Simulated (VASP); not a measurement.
Write the native input for VASP 6.6.1 that does the following.

| Item | Value |
| --- | --- |
| Task | single point |
| Functional | PBEsol |
| Potentials or basis | VASP PAW PBE potentials, release 64 (Gd, O) |
| Cutoff | 800 eV |
| k mesh | 9 × 9 × 9 |
| Occupations | fermi-dirac, width 0.05 eV |
| Spin | no spin polarisation |
| Dipole correction | no |
| Second try | not_converged |
| Further INCAR settings | ALGO = All; EDIFF = 1e-06; NBANDS = 19 |

The structure of GdO lies in POSCAR:

```
GdO
1.0
    0.0000000000      2.7000000000      2.7000000000
    2.7000000000      0.0000000000      2.7000000000
    2.7000000000      2.7000000000      0.0000000000
Gd O
1 1
Direct
    0.0000000000      0.0000000000      0.0000000000
    0.7500000000      0.7500000000      0.7500000000
```

The input as run:

INCAR

```
PREC = Accurate
ENCUT = 800
EDIFF = 1E-6
ISMEAR = -1
SIGMA = 0.05
LREAL = F
LASPH = T
NELM = 300
ALGO = All
ISIF = 2
LWAVE = F
LCHARG = F
GGA = PS
NBANDS = 19
GGA_COMPAT = F
LMAXMIX = 6
ISEARCH = 1
KPAR = 4
```

KPOINTS

```
Automatic mesh
0
Gamma
  9 9 9
```

Potentials or basis: VASP PAW PBE potentials, release 64 (Gd, O).

Run with:

```bash
$ cat potpaw_PBE.64/Gd/POTCAR potpaw_PBE.64/O/POTCAR > POTCAR
$ mpirun -np 4 vasp_std > vasp.out
```

It gave:

```
Pressure               : -8.6 GPa
Band gap on the k mesh : zero (bands 12 and 13 overlap by 0.02 eV)
```

Caveat: the cell stands under tension; the PAW data sets were made with another functional, which shifts forces and pressure a little; spin-orbit coupling is left out, which moves the levels of the heavy elements; the run has no spin polarisation; semilocal functionals describe open f shells poorly, which spoils levels, moments and volumes.

Run time: 73 s on 4 MPI ranks on AMD EPYC 7R43 64-Core Processor (Zen 3), with other jobs on the host, peak memory 0.25 GiB a rank.
